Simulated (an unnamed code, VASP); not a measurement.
SnO2: VASP beside the unnamed code

POSCAR

```
SnO2
1.0
    5.1752560000      0.0000000000      0.0000000000
    0.0000000000      5.1752560000      0.0000000000
    0.0000000000      0.0000000000      5.1752560000
Sn O
4 8
Direct
    0.0000000000      0.0000000000      0.0000000000
    0.5000000000      0.0000000000      0.5000000000
    0.5000000000      0.5000000000      0.0000000000
    0.0000000000      0.5000000000      0.5000000000
    0.6610980000      0.8389020000      0.1610980000
    0.8389020000      0.1610980000      0.6610980000
    0.1610980000      0.6610980000      0.8389020000
    0.3389020000      0.3389020000      0.3389020000
    0.6610980000      0.6610980000      0.6610980000
    0.8389020000      0.3389020000      0.1610980000
    0.1610980000      0.8389020000      0.3389020000
    0.3389020000      0.1610980000      0.8389020000
```

Contents of INCAR.step1:

```
PREC = Accurate
ENCUT = 520
ISMEAR = 0
SIGMA = 0.01
LREAL = F
LASPH = T
NELM = 100
NBANDS = 64
GGA = PE
ALGO = Normal
EDIFF = 1E-4
LWAVE = T
LCHARG = F
```

The input INCAR.step2:

```
PREC = Accurate
ENCUT = 520
EDIFF = 1E-6
ISMEAR = 0
SIGMA = 0.01
LREAL = F
LASPH = T
NELM = 100
ALGO = Normal
ISIF = 2
LWAVE = F
LCHARG = F
METAGGA = R2SCAN
LMIXTAU = T
NBANDS = 64
ISTART = 1
```

KPOINTS

```
Automatic mesh
0
Gamma
  6 6 6
```

File input:

```
crystal:
  lattice:
    - [5.175256, 0.0, 0.0]
    - [0.0, 5.175256, 0.0]
    - [0.0, 0.0, 5.175256]
  atoms:
    - { symbol: Sn, position: [0.0, 0.0, 0.0] }
    - { symbol: Sn, position: [0.5, 0.0, 0.5] }
    - { symbol: Sn, position: [0.5, 0.5, 0.0] }
    - { symbol: Sn, position: [0.0, 0.5, 0.5] }
    - { symbol: O, position: [0.661098, 0.838902, 0.161098] }
    - { symbol: O, position: [0.838902, 0.161098, 0.661098] }
    - { symbol: O, position: [0.161098, 0.661098, 0.838902] }
    - { symbol: O, position: [0.338902, 0.338902, 0.338902] }
    - { symbol: O, position: [0.661098, 0.661098, 0.661098] }
    - { symbol: O, position: [0.838902, 0.338902, 0.161098] }
    - { symbol: O, position: [0.161098, 0.838902, 0.338902] }
    - { symbol: O, position: [0.338902, 0.161098, 0.838902] }
kpoints:
  mp_grid: { grid: [6, 6, 6] }
  band_path:
    path:
      - [0.0, 0.0, 0.0]
      - [0.0, 0.5, 0.0]
      - [0.5, 0.5, 0.0]
      - [0.5, 0.5, 0.5]
      - [0.5, 0.0, 0.0]
      - [0.0, -0.125, 0.395833]
    npoints: 1
hamiltonian:
  xc: r2scan
scf:
  occupations: { method: fixed }
  n_extra_bands: 7
output:
  forces: true
  stress: true
  eigenvalues: true
```

Alike in both runs: functional r2SCAN; k mesh 6 × 6 × 6; no spin polarisation.

|  | VASP | unnamed code |
| --- | --- | --- |
| version | VASP 6.6.1 | unnamed code |
| potentials or method | VASP PAW PBE potentials, release 64 (Sn_d, O) | unnamed-code PAW |
| plane-wave cutoff (eV) | 520 | 500 |
| occupations | gaussian, width 0.01 eV | fixed |
| valence electrons in the cell | 104 | 104 |
| task | single point | band structure |

|  | VASP | unnamed code | unnamed code less VASP |
| --- | --- | --- | --- |
| gap on the k mesh at the Fermi level (eV) | 1.14 | 1.12 | -0.021 |
| least direct gap on the mesh (eV) | 1.21 | 1.18 | -0.021 |
| pressure (GPa) | -8.1 | -9.0 | -0.94 |
| rms of the force components (eV/Å) | 0.006 | 0.008 | +0.0024 |

VASP's potentials were made for PBE, not for r2SCAN. Atom by atom the forces differ by 0.002 eV/Å (rms over components).

Cost of the runs:

|  | VASP | unnamed code |
| --- | --- | --- |
| wall time | not given | 3.1 s |
| run on | 1 core | 2 threads |
| processor | Intel Xeon Platinum 8559C (Emerald Rapids) | AMD EPYC 7R13 (Zen 3) |
| GPUs | none | 1 NVIDIA H100 GPU |
| launch command | `mpirun -np 1 vasp_std > vasp.out` | not recorded |

Each run was timed once on a host shared with other jobs, which can slow it. A run may also have computed things that aren't shown. The unnamed code was a development build.
